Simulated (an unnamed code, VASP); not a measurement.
HgTe in VASP and in the unnamed code

```
Hg Te
1.0
     0.00000    3.10723    3.10723
     3.10723    0.00000    3.10723
     3.10723    3.10723    0.00000
Hg Te
1 1
Direct
  0.00000 0.00000 0.00000
  0.25000 0.25000 0.25000
```

Alike in both runs: task relaxation of cell and atoms; functional r2SCAN; k mesh 12 × 12 × 12; occupations fermi-dirac, width 0.08 eV; no spin polarisation.

|  | VASP | unnamed code |
| --- | --- | --- |
| version | VASP 6.6.1 | unnamed code |
| potentials or method | VASP PAW PBE potentials, release 64 (Hg, Te) | PAW with the unnamed code's default frozen-core files, scalar-relativistic |
| plane-wave cutoff (eV) | 600 | 500 |
| valence electrons in the cell | 18 | 36 |

The unnamed code gave:

* relaxed volume (Å³/atom): 35.46
* relaxed length of the cell vector where the two differ most in proportion (Å): 4.646

Task: Which values does VASP return?

Result: Relaxed volume (Å³/atom): 35.53; relaxed length of the cell vector where the two differ most in proportion (Å): 4.649.

VASP's potentials were made for PBE, not for r2SCAN. VASP's potentials hold 18 valence electrons a cell and the unnamed code's 36, so a difference there can come from the potentials and not from the codes.

Neither program's run includes spin-orbit coupling. Noted on VASP's run: the volume moved by over 15 %.

Run times:

|  | VASP | unnamed code |
| --- | --- | --- |
| wall time | not given | 192 s |
| run on | 1 core | 1 thread |
| processor | Intel Xeon 6975P-C (Granite Rapids) | Arm Neoverse N1 |
| launch command | `mpirun -np 1 vasp_std > vasp.out` | `dft run input.yaml --threads 1 --pin off --max-ram 2048MiB --backend cpu --events-out ev --progress --plain --runs-dir out` |

Each time is that of a single run on a shared host, so it is rough. The unnamed code's time covers its whole relaxation, of 5 steps. The unnamed code was a development build. These times show the scale of the cost.
